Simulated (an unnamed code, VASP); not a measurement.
Two plane-wave programs on Pb

Contents of POSCAR:

```
Pb
1.0
    3.0785930676     -1.7733531272      0.0000000000
    3.0785930676      1.7733531272      0.0000000000
   -2.1433008646      0.0000000000      6.1754343928
Pb
2
Direct
    0.9085084100      0.9085084100      0.7262922000
    0.0914915900      0.0914915900      0.2737078000
```

File INCAR.step1:

```
PREC = Accurate
ENCUT = 520
EDIFF = 1E-5
ISMEAR = -1
SIGMA = 0.05
LREAL = False
LASPH = True
NELM = 60
ALGO = Normal
ISIF = 2
LWAVE = True
LCHARG = False
GGA = PE
NBANDS = 21
KPAR = 4
```

The input INCAR.step2:

```
PREC = Accurate
ENCUT = 520
EDIFF = 1E-6
ISMEAR = -1
SIGMA = 0.05
LREAL = False
LASPH = True
NELM = 60
ALGO = Normal
ISIF = 2
LWAVE = False
LCHARG = False
GGA = PE
LHFCALC = True
AEXX = 0.25
PRECFOCK = Normal
ISTART = 1
NBANDS = 21
KPAR = 4
```

File KPOINTS:

```
Automatic mesh
0
Gamma
  6 6 4
```

input

```
crystal:
  lattice:
    - [3.0785930676, -1.7733531272, 0.0]
    - [3.0785930676, 1.7733531272, 0.0]
    - [-2.1433008646, 0.0, 6.1754343928]
  atoms:
    - { symbol: Pb, position: [0.90850841, 0.90850841, 0.7262922] }
    - { symbol: Pb, position: [0.09149159, 0.09149159, 0.2737078] }
hamiltonian:
  xc: pbe0
  pseudopotentials: { kind: paw }
kpoints:
  mp_grid: { grid: [6, 6, 4] }
scf:
  occupations: { method: fermi_dirac, width: 0.05 }
output:
  forces: true
  stress: true
  eigenvalues: true
```

Alike in both runs: task single point; functional PBE0; k mesh 6 × 6 × 4; occupations fermi-dirac, width 0.05 eV; no spin polarisation.

```csv
,VASP,unnamed code
version,VASP 6.6.1,unnamed code
potentials or method,"VASP PAW PBE potentials, release 64 (Pb_d)",unnamed-code PAW
plane-wave cutoff (eV),520,420
valence electrons in the cell,28,28
```

The unnamed code gave:

| Quantity | Value |
| --- | --- |
| gap on the k mesh at the Fermi level (eV) | none |
| pressure (GPa) | -1.5 |
| traceless stress, the component that is largest in VASP (GPa) | 2.04 |
| rms of the force components (eV/Å) | 0.044 |

Q: What did VASP give for the same quantities?

A: gap on the k mesh at the Fermi level (eV): none; pressure (GPa): -1.6; traceless stress, the component that is largest in VASP (GPa): 2.01; rms of the force components (eV/Å): 0.047.

Atom by atom the forces differ by 0.003 eV/Å (rms over components). A gap of «none» marks a metal or a gap that the smearing closes. The functional is the same, so the differences come from potentials, cutoffs and numerics.

Spin-orbit coupling is off throughout.

Cost of the runs:

|  | VASP | unnamed code |
| --- | --- | --- |
| wall time | not given | 45 s |
| run on | 4 cores (one MPI rank each) | 2 threads |
| processor | Intel Xeon 6975P-C (Granite Rapids) | AMD EPYC 7R13 (Zen 3) |
| GPUs | none | 1 NVIDIA H100 GPU |
| launch command | `mpirun -np 4 vasp_std > vasp.out` | not recorded |

Each time is that of a single run on a shared host, so it is rough. A time includes anything else that the run computed. The unnamed code was a development build. These times show the scale of the cost.
